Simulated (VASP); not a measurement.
A run of VASP 6.6.1 is set up as follows.

File INCAR:

```
PREC = Accurate
ENCUT = 500
EDIFF = 1E-6
ISMEAR = -1
SIGMA = 0.03
LREAL = False
LASPH = True
NELM = 120
ALGO = Normal
ISIF = 2
LWAVE = False
LCHARG = True
LELF = True
LVHAR = True
NBANDS = 13
GGA_COMPAT = False
```

The input KPOINTS:

```
Automatic mesh
0
Gamma
  16 16 16
```

The input POSCAR:

```
Mo
1.0
   -1.5586769647      1.5586769647      1.5586769647
    1.5586769647     -1.5586769647      1.5586769647
    1.5586769647      1.5586769647     -1.5586769647
Mo
1
Direct
    0.0000000000      0.0000000000      0.0000000000
```

Potentials or basis: VASP PAW LDA potentials, release 64 (Mo_sv).

Run with:

```console
$ cat potpaw_LDA.64/Mo_sv/POTCAR > POTCAR
$ mpirun -np 1 vasp_std > vasp.out
```

(1) What does it give for the band gap on the k mesh?

(2) What does it give for the pressure?

Results:

(1) zero (bands 7 and 8 overlap by 5.63 eV).

(2) -0.6 GPa.

Run time: the LDA single point behind this took 7.7 s on one MPI rank of Intel Xeon 6975P-C (Granite Rapids). The host was shared, so the time is rough.
